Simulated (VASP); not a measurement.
PbO: single point with r2SCAN

Crystal: PbO.

```xyz
2
Lattice="3.1794 0.0000 0.0000 0.0000 3.1794 0.0000 0.0000 0.0000 3.1794" Properties=species:S:1:pos:R:3 pbc="T T T"
Pb    0.0000    0.0000    0.0000
O     1.5897    1.5897    1.5897
```

- Program: VASP 6.6.1
- Task: single point
- Functional: r2SCAN
- Potentials or basis: VASP PAW PBE potentials, release 64 (Pb_d, O)
- Cutoff: 660 eV
- k mesh: 6 × 6 × 6
- Occupations: fermi-dirac, width 0.02 eV
- Spin: no spin polarisation
- Dipole correction: no
- Further INCAR settings: ALGO = Normal; EDIFF = 1e-06; NBANDS = 17

- Pressure: 0.1 GPa
- Band gap on the k mesh: 0.45 eV

Levels at points of the mesh, in eV from the valence-band top:
```tsv
k point	band 7	band 8	band 9	band 10	band 11	band 12	band 13	band 14
(0.00, 0.00, 0.00)	-8.43	-1.78	-1.78	-1.78	9.30	9.30	9.30	10.60
(0.50, 0.00, 0.00)	-9.18	-0.96	-0.96	0.00	0.45	8.44	8.44	11.95
(0.50, 0.50, 0.00)	-5.90	-4.54	-4.54	-0.96	4.45	4.45	10.73	11.39
(0.50, 0.50, 0.50)	-3.28	-2.23	-2.23	-2.23	1.16	1.16	1.16	14.45
```

Run time: 2.2 min on 1 thread of Intel(R) Xeon(R) Processor (Emerald Rapids) (shared host), peak memory 0.17 GiB.

Caveat: the structure was generated, so it needn't be the stable form of PbO; the PAW data sets were made with another functional, which shifts forces and pressure a little; spin-orbit coupling is left out, which moves the levels of the heavy elements. A k mesh can miss the band edges.
